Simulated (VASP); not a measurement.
# InSb (F-43m) in VASP: notebook

InSb is run at these levels: PBEsol; tasks: single point, relaxation of cell and atoms.

All numbers are computed with VASP 6.6.1; they aren't measurements. Logs are shortened: lines on timing, memory, paths and dates and some standing lists are left out, and cuts for length are marked.

### Step 1. The cell of the first run

Symmetry: F-43m, No. 216, cubic system. Conventional cell: a = 6.520 Å, b = 6.520 Å, c = 6.520 Å, α = 90.00°, β = 90.00°, γ = 90.00°. Within 3.7 Å of In (site symmetry -43m) lie 4 Sb at 2.82 Å. Sb (site symmetry -43m) has 4 In at 2.82 Å within 3.7 Å.

### Step 2. Single point, PBEsol

Contents of INCAR:

```
SYSTEM = InSb
PREC     = Accurate       ! precision mode
ENCUT    = 500            ! plane-wave cutoff, eV
EDIFF    = 1E-6           ! SCF threshold, eV
ISMEAR   = 0              ! smearing method
SIGMA    = 0.01           ! smearing width, eV
LREAL    = .False.        ! projectors in reciprocal space
LASPH    = .True.         ! aspherical terms in the spheres
NELM     = 120            ! most SCF steps
ALGO     = Normal         ! electronic algorithm
ISIF     = 2              ! what is computed and relaxed
LWAVE    = .False.        ! write WAVECAR
LCHARG   = .False.        ! write CHGCAR
GGA      = PS             ! functional
NBANDS   = 16             ! bands
GGA_COMPAT= .False.
```

Contents of KPOINTS:

```
regular mesh
0
Gamma
  10 10 10
  0 0 0
```

Contents of POSCAR:

```
InSb
1.0
    0.0000000000      3.2599850288      3.2599850288
    3.2599850288      0.0000000000      3.2599850288
    3.2599850288      3.2599850288      0.0000000000
In Sb
1 1
Direct
    0.0000000000      0.0000000000      0.0000000000
    0.2500000000      0.2500000000      0.2500000000
```

Potentials or basis: VASP PAW PBE potentials, release 64 (In_d, Sb).

Command:

```sh
cat potpaw_PBE.64/In_d/POTCAR potpaw_PBE.64/Sb/POTCAR > POTCAR
mpirun -np 1 vasp_std > vasp.out
```

OUTCAR:

```text
SYSTEM = InSb
   PREC = Accurate
   ENCUT = 500
   EDIFF = 1E-6
   ISMEAR = 0
   LREAL = .False.
   LASPH = .True.
   NELM = 120
   ISIF = 2
   GGA = PS

 ion  position               nearest neighbor table
   1  0.000  0.000  0.000-   2 2.82   2 2.82   2 2.82   2 2.82
   2  0.250  0.250  0.250-   1 2.82   1 2.82   1 2.82   1 2.82

  LATTYP: Found a face centered cubic cell.
 ALAT       =     6.5199700576

  Lattice vectors:

 A1 = (   0.0000000000,   3.2599850288,   3.2599850288)
 A2 = (   3.2599850288,   0.0000000000,   3.2599850288)
 A3 = (   3.2599850288,   3.2599850288,   0.0000000000)

Analysis of symmetry for initial positions (statically):
=====================================================================
 Subroutine PRICEL returns:
 Original cell was already a primitive cell.

 Routine SETGRP: Setting up the symmetry group for a
 face centered cubic supercell.

 Subroutine GETGRP returns: Found 24 space group operations
 (whereof 24 operations were pure point group operations)
 out of a pool of 48 trial point group operations.

The static configuration has the point symmetry T_d .

Analysis of symmetry for dynamics (positions and initial velocities):
=====================================================================
 Subroutine PRICEL returns:
 Original cell was already a primitive cell.

 Routine SETGRP: Setting up the symmetry group for a
 face centered cubic supercell.

 Subroutine GETGRP returns: Found 24 space group operations
 (whereof 24 operations were pure point group operations)
 out of a pool of 48 trial point group operations.

The dynamic configuration has the point symmetry T_d .

 Subroutine INISYM returns: Found 24 space group operations
 (whereof 24 operations are pure point group operations),
 and found     1 'primitive' translations

----------------------------------------------------------------------------------------

                                     Primitive cell

  volume of cell :      69.2910

  direct lattice vectors                    reciprocal lattice vectors
     0.000000000  3.259985029  3.259985029    -0.153374937  0.153374937  0.153374937
     3.259985029  0.000000000  3.259985029     0.153374937 -0.153374937  0.153374937
     3.259985029  3.259985029  0.000000000     0.153374937  0.153374937 -0.153374937

  length of vectors
     4.610315041  4.610315041  4.610315041     0.265653184  0.265653184  0.265653184

  position of ions in fractional coordinates (direct lattice)
     0.000000000  0.000000000  0.000000000
     0.250000000  0.250000000  0.250000000

  ion indices of the primitive-cell ions
   primitive index   ion index
                 1           1
                 2           2

----------------------------------------------------------------------------------------

 KPOINTS: regular mesh

Automatic generation of k-mesh.
 Grid dimensions read from file:
 generate k-points for:   10   10   10

 Generating k-lattice:

  Cartesian coordinates                     Fractional coordinates (reciprocal lattice)
    -0.015337494  0.015337494  0.015337494     0.100000000  0.000000000  0.000000000
     0.015337494 -0.015337494  0.015337494     0.000000000  0.100000000  0.000000000
     0.015337494  0.015337494 -0.015337494     0.000000000  0.000000000  0.100000000

  Length of vectors
     0.026565318  0.026565318  0.026565318

  Shift w.r.t. Gamma in fractional coordinates (k-lattice)
     0.000000000  0.000000000  0.000000000

 Subroutine IBZKPT returns following result:
 ===========================================

 Found     47 irreducible k-points:

 Following reciprocal coordinates:
            Coordinates               Weight
  0.000000  0.000000  0.000000      1.000000
  0.100000  0.000000  0.000000      8.000000
  0.200000  0.000000  0.000000      8.000000
  0.300000  0.000000  0.000000      8.000000
  0.400000  0.000000  0.000000      8.000000
  0.500000  0.000000  0.000000      4.000000
[... 16 lines left out ...]
  0.300000  0.300000  0.000000      6.000000
  0.400000  0.300000  0.000000     24.000000
 [... further k-points ...]
   k-points           NKPTS =     47   k-points in BZ     NKDIM =     47   number of bands    NBANDS=     16
   number of dos      NEDOS =    301   number of ions     NIONS =      2
   total plane-waves  NPLWV =  46656
   dimension x,y,z NGX =    36 NGY =   36 NGZ =   36
   dimension x,y,z NGXF=    72 NGYF=   72 NGZF=   72
   ions per type =               1   1
   NGX,Y,Z   is equivalent  to a cutoff of  12.98, 12.98, 12.98 a.u.
   NGXF,Y,Z  is equivalent  to a cutoff of  25.96, 25.96, 25.96 a.u.
 SYSTEM =  InSb
   PREC   = accura    normal or accurate (medium, high low for compatibility)
   ISTART =      0    job   : 0-new  1-cont  2-samecut
   ICHARG =      2    charge: 1-file 2-atom 10-const
   ISPIN  =      1    spin polarized calculation?
   LNONCOLLINEAR =      F non collinear calculations
   LSORBIT =      F    spin-orbit coupling
   LASPH  =      T    aspherical Exc in radial PAW
   ENCUT  =  500.0 eV  36.75 Ry    6.06 a.u.   8.41  8.41  8.41*2*pi/ulx,y,z
   NELM   =    120;   NELMIN=  2; NELMDL= -5     # of ELM steps
   EDIFF  = 0.1E-05   stopping-criterion for ELM
   LREAL  =      F    real-space projection
   EDIFFG = 0.1E-04   stopping-criterion for IOM
   NSW    =      0    number of steps for IOM
   IBRION =     -1    ionic relax: 0-MD 1-quasi-New 2-CG
   NFREE  =      0    steps in history (QN), initial steepest desc. (CG)
   ISIF   =      2    stress and relaxation
   ISYM   =      2    0-nonsym 1-usesym 2-fastsym
   POTIM  = 0.5000    time-step for ionic-motion
   TEBEG  =    0.0;   TEEND  =   0.0 temperature during run
   PSTRESS=    0.0 pullay stress
   NELECT =      18.0000    total number of electrons
   NUPDOWN=      -1.0000    fix difference up-down
   EMIN   =  10.00;   EMAX   =-10.00  energy-range for DOS
   EFERMI =   0.00;   METHOD = LEGACY
   ISMEAR =     0;   SIGMA  =   0.01  broadening in eV -4-tet -1-fermi 0-gaus
   EFERMI_NEDOS =   21; number of points for ismear=-14 and -15
   IALGO  =     38    algorithm
   IMIX   =      4    mixing-type and parameters
     AMIX     =   0.40;   BMIX     =  1.00
     AMIX_MAG =   1.60;   BMIX_MAG =  1.00
  volume/ion in A,a.u.               =      34.65       233.80
  Fermi-wavevector in a.u.,A,eV,Ry     =   1.044576  1.973962 14.845849  1.091139
  Thomas-Fermi vector in A             =   2.179335
   LORBIT       =      0    0 simple, 1 ext, 2 COOP (PROOUT), +10 PAW based schemes
   GGA     = PS    functional components
   LHFCALC =     F    Hartree Fock is set to
   AEXX    =    0.0000 exact exchange contribution
   IVDW    =     0    specifies the selected vdW correction
   LEPSILON=     F    determine dielectric tensor
   LRPA    =     F    only Hartree local field effects (RPA)
 non-spin polarized calculation
 Gauss-broadening in eV      SIGMA  =   0.01
  energy-cutoff  :      500.00
  volume of cell :       69.29
 maximum number of plane-waves:      1807
 NGX is ok and might be reduce to    36

 number of electron      17.9999994 magnetization

 Free energy of the ion-electron system (eV)
  ---------------------------------------------------
  ext. energy  EPLUGINS =         0.00000000
  ---------------------------------------------------
  free energy    TOTEN  =        -7.69958688 eV

  energy without entropy =       -7.69957146  energy(sigma->0) =       -7.69957917

 E-fermi :   4.7674     XC(G=0):  -8.7887

 val. band max:        4.7644018277   @ k =   0.0000   0.0000   0.0000
 cond. band min:       5.2035953650   @ k =   0.5000   0.0000   0.0000
 fundamental gap:      0.4391935372
 Fermi energy:         4.7674474408

 k-point     1 :       0.0000    0.0000    0.0000
  band No.  band energies     occupation
      1      -9.7365      2.00000
      2      -9.7365      2.00000
      3      -9.7365      2.00000
      4      -9.6552      2.00000
      5      -9.6552      2.00000
      6      -5.8658      2.00000
[... 8 lines left out ...]
     15      13.0107      0.00000
     16      13.0107      0.00000

 k-point     2 :       0.1000    0.0000    0.0000
  band No.  band energies     occupation
      1      -9.7410      2.00000
      2      -9.7345      2.00000
      3      -9.7345      2.00000
      4      -9.6553      2.00000
      5      -9.6553      2.00000
      6      -5.7768      2.00000
[... 8 lines left out ...]
     15      12.3529      0.00000
     16      12.3529      0.00000

 k-point     3 :       0.2000    0.0000    0.0000
  band No.  band energies     occupation
      1      -9.7525      2.00000
      2      -9.7295      2.00000
      3      -9.7295      2.00000
      4      -9.6554      2.00000
      5      -9.6554      2.00000
      6      -5.5202      2.00000
[... 8 lines left out ...]
     15      11.9619      0.00000
     16      11.9619      0.00000

 k-point     4 :       0.3000    0.0000    0.0000
  band No.  band energies     occupation
      1      -9.7665      2.00000
      2      -9.7239      2.00000
      3      -9.7239      2.00000
      4      -9.6550      2.00000
      5      -9.6550      2.00000
      6      -5.1365      2.00000
[... 8 lines left out ...]
     15      12.2083      0.00000
     16      12.2083      0.00000
[... 324 lines left out ...]
 k-point    22 :      -0.2000    0.2000    0.0000
  band No.  band energies     occupation
      1      -9.7722      2.00000
      2      -9.7215      2.00000
      3      -9.7188      2.00000
      4      -9.6578      2.00000
      5      -9.6541      2.00000
      6      -5.0013      2.00000
[... 8 lines left out ...]
     15      12.9480      0.00000
     16      13.4721      0.00000

 k-point    23 :       0.3000    0.3000    0.0000
  band No.  band energies     occupation
      1      -9.7886      2.00000
      2      -9.7094      2.00000
      3      -9.7094      2.00000
      4      -9.6664      2.00000
      5      -9.6494      2.00000
      6      -4.8714      2.00000
[... 8 lines left out ...]
     15      13.9015      0.00000
     16      14.2499      0.00000

 k-point    24 :       0.4000    0.3000    0.0000
  band No.  band energies     occupation
      1      -9.7974      2.00000
      2      -9.7052      2.00000
      3      -9.7043      2.00000
      4      -9.6680      2.00000
      5      -9.6487      2.00000
      6      -4.5351      2.00000
[... 8 lines left out ...]
     15      14.3338      0.00000
     16      14.6684      0.00000

 [... further k-points ...]

------------------------ aborting loop because EDIFF is reached ----------------------------------------

  FORCE on cell =-STRESS in cart. coord.  units (eV):
  Direction    XX          YY          ZZ          XY          YZ          ZX
  --------------------------------------------------------------------------------------
  -------------------------------------------------------------------------------------
  Total        0.0012855      0.0012855      0.0012855      0.0000000      0.0000000     -0.0000000
  in kB        0.0297248      0.0297248      0.0297248      0.0000000      0.0000000     -0.0000000
  external PRESSURE =       0.0297248 kB  Pullay stress =       0.0000000 kB

 VOLUME and BASIS-vectors are now :
 -----------------------------------------------------------------------------
  energy-cutoff  :      500.00
  volume of cell :       69.29
      direct lattice vectors                 reciprocal lattice vectors
     0.000000000  3.259985029  3.259985029    -0.153374937  0.153374937  0.153374937
     3.259985029  0.000000000  3.259985029     0.153374937 -0.153374937  0.153374937
     3.259985029  3.259985029  0.000000000     0.153374937  0.153374937 -0.153374937

 POSITION                                       TOTAL-FORCE (eV/Angst)
 -----------------------------------------------------------------------------------
      0.00000      0.00000      0.00000        -0.000000     -0.000000     -0.000000
      1.62999      1.62999      1.62999         0.000000      0.000000      0.000000
 -----------------------------------------------------------------------------------
    total drift:                                0.000000      0.000000      0.000000

  FREE ENERGIE OF THE ION-ELECTRON SYSTEM (eV)
  ---------------------------------------------------
  free  energy   TOTEN  =        -7.6995868827 eV

  energy  without entropy=       -7.6995714564  energy(sigma->0) =       -7.69957917
```

Wall time 35 s (1 thread of Intel Xeon Platinum 8259CL at 2.50GHz (Skylake/Cascade Lake), shared host); peak memory 0.23 GiB.

What came out:

```yaml
Free_energy: -7.6996 eV
Pressure: 0.0 GPa
Band_gap_on_the_k_mesh: zero (filled and empty bands touch)
```

Levels at points of the mesh, in eV from the Fermi level:
```tsv
k point	band 5	band 6	band 7	band 8	band 9	band 10	band 11	band 12	band 13	band 14
(0.00, 0.00, 0.00)	-14.42	-10.63	-0.37	0.00	0.00	0.00	2.93	2.93	2.93	5.54
(0.50, 0.00, 0.00)	-14.42	-9.31	-5.57	-0.99	-0.99	0.44	3.77	3.77	5.96	8.06
(0.50, 0.50, 0.00)	-14.41	-8.72	-5.87	-2.22	-2.22	1.27	1.29	8.01	8.01	8.58
```

Caveat: semilocal functionals underestimate gaps, and a narrow one can read as zero; the PAW data sets were made with another functional, which shifts forces and pressure a little; spin-orbit coupling is left out, which moves the levels of the heavy elements.

### Step 3. Relaxation of cell and atoms, PBEsol

This run uses another cell than the first one, of 34.00 Å³/atom.

Contents of INCAR:

```
SYSTEM = InSb
ALGO     = Normal         ! electronic algorithm
EDIFF    = 1E-7           ! SCF threshold, eV
EDIFFG   = -0.002         ! ionic threshold
ENCUT    = 500            ! plane-wave cutoff, eV
GGA      = PS             ! functional
GGA_COMPAT= .False.      
IBRION   = 2              ! ionic algorithm
ISIF     = 3              ! what is computed and relaxed
ISMEAR   = 0              ! smearing method
LASPH    = .True.         ! aspherical terms in the spheres
LCHARG   = .False.        ! write CHGCAR
LREAL    = .False.        ! projectors in reciprocal space
LWAVE    = .False.        ! write WAVECAR
NELM     = 120            ! most SCF steps
NELMIN   = 4            
NSW      = 100            ! ionic steps
PREC     = Accurate       ! precision mode
SIGMA    = 0.1            ! smearing width, eV
```

Contents of KPOINTS:

```
k-points
0
Gamma
  10 10 10
  0 0 0
```

Contents of POSCAR:

```
InSb
1.0
    0.0000000000      3.2395000000      3.2395000000
    3.2395000000      0.0000000000      3.2395000000
    3.2395000000      3.2395000000      0.0000000000
In Sb
1 1
Direct
    0.0000000000      0.0000000000      0.0000000000
    0.2500000000      0.2500000000      0.2500000000
```

Potentials or basis: VASP PAW PBE potentials, release 64 (In_d, Sb).

Command:

```sh
cat potpaw_PBE.64/In_d/POTCAR potpaw_PBE.64/Sb/POTCAR > POTCAR
mpirun -np 1 vasp_std > vasp.out
```

It took 79 s on 1 thread of Intel Xeon Platinum 8259CL at 2.50GHz (Skylake/Cascade Lake), shared host; peak memory 0.24 GiB.

Results (log left out):

```yaml
Free_energy: -7.6995 eV
Relaxed_volume: 34.65 Å³/atom
Relaxed_cell: a = 4.610 Å, b = 4.610 Å, c = 4.610 Å, α = 60.00°, β = 60.00°, γ = 60.00°
Space_group_after_relaxing_to_0.1_Å: F-43m (No. 216)
Energy_gained_by_relaxing: 1.7 meV/atom
Ionic_steps: 3
Pressure_after_relaxing: 0.0 GPa
Band_gap_on_the_k_mesh: zero (filled and empty bands touch)
```

Step by step:
```tsv
step	energy change (eV)	largest force (eV/Å)	pressure (GPa)	volume (Å³)
1	0.0000	0.0000	0.85	67.99
2	-0.0029	0.0000	-0.30	69.79
3	-0.0034	0.0000	0.00	69.30
```

Final structure:
```yaml
crystal:
  lattice:
    - [0.00000, 3.26006, 3.26006]
    - [3.26006, 0.00000, 3.26006]
    - [3.26006, 3.26006, 0.00000]
  atoms:
    - { symbol: In, position: [0.00000, 0.00000, 0.00000] }
    - { symbol: Sb, position: [0.25000, 0.25000, 0.25000] }
```

Levels at points of the mesh, in eV from the Fermi level:
```csv
k point,band 5,band 6,band 7,band 8,band 9,band 10,band 11,band 12,band 13
"(0.00, 0.00, 0.00)",-14.46,-10.67,-0.41,-0.04,-0.04,-0.04,2.89,2.89,2.89
"(0.50, 0.00, 0.00)",-14.46,-9.34,-5.61,-1.02,-1.02,0.40,3.73,3.73,5.93
"(0.50, 0.50, 0.00)",-14.45,-8.75,-5.91,-2.26,-2.26,1.24,1.25,7.97,7.97
```

Caveat: semilocal functionals underestimate gaps, and a narrow one can read as zero; the PAW data sets were made with another functional, which shifts forces and pressure a little; spin-orbit coupling is left out, which moves the levels of the heavy elements.

[end of part 1 of 2]

The gap in the log of VASP goes by the Fermi energy; the results here count the filled bands.